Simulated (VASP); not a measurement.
Input of a VASP 6.6.1 run:

The input INCAR:

```
SYSTEM = MoS2
ALGO = Normal
DIPOL = 0.5 0.5 0.323
EDIFF = 1E-6
ENCUT = 400
GGA = PE
GGA_COMPAT = .False.
IDIPOL = 3
ISIF = 2
ISMEAR = 0
LASPH = .True.
LCHARG = .False.
LDIPOL = .True.
LREAL = .False.
LWAVE = .False.
NBANDS = 35
NELM = 120
NELMDL = -8
PREC = Accurate
SIGMA = 0.01
```

KPOINTS

```
k-points
0
Gamma
  6 6 1
  0 0 0
```

The input POSCAR:

```
MoS2
1.0
    3.1715643122      0.0000000000      0.0000000000
   -1.5857821561      2.7466552641      0.0000000000
    0.0000000000      0.0000000000     43.3800358432
Mo S
2 4
Direct
    0.3333333333      0.6666666667      0.2443413240
    0.0000000000      0.0000000000      0.4011168795
    0.6666666667      0.3333333333      0.2802092587
    0.6666666667      0.3333333333      0.2084735907
    0.6666666667      0.3333333333      0.4369846127
    0.6666666667      0.3333333333      0.3652489447
```

Potentials or basis: VASP PAW PBE potentials, release 64 (Mo_sv, S).

The run is started by

```sh
$ cat potpaw_PBE.64/Mo_sv/POTCAR potpaw_PBE.64/S/POTCAR > POTCAR
$ mpirun -np 1 vasp_std > vasp.out
```

Estimate the largest force.

0.206 eV/Å.

Predict the band gap on the k mesh.

1.45 eV (least direct gap 1.71 eV).

Forces on the atoms (eV/Å):
```
Mo   0.000  0.000 -0.015
Mo   0.000  0.000  0.015
S    0.000  0.000  0.137
S    0.000  0.000 -0.206
S    0.000  0.000  0.206
S    0.000  0.000 -0.137
```

Cost: the PBE single point behind this (6 atoms in its input) took 5.6 min of wall time on one MPI rank of Intel Xeon 8481C. The host was shared, so the time is rough.
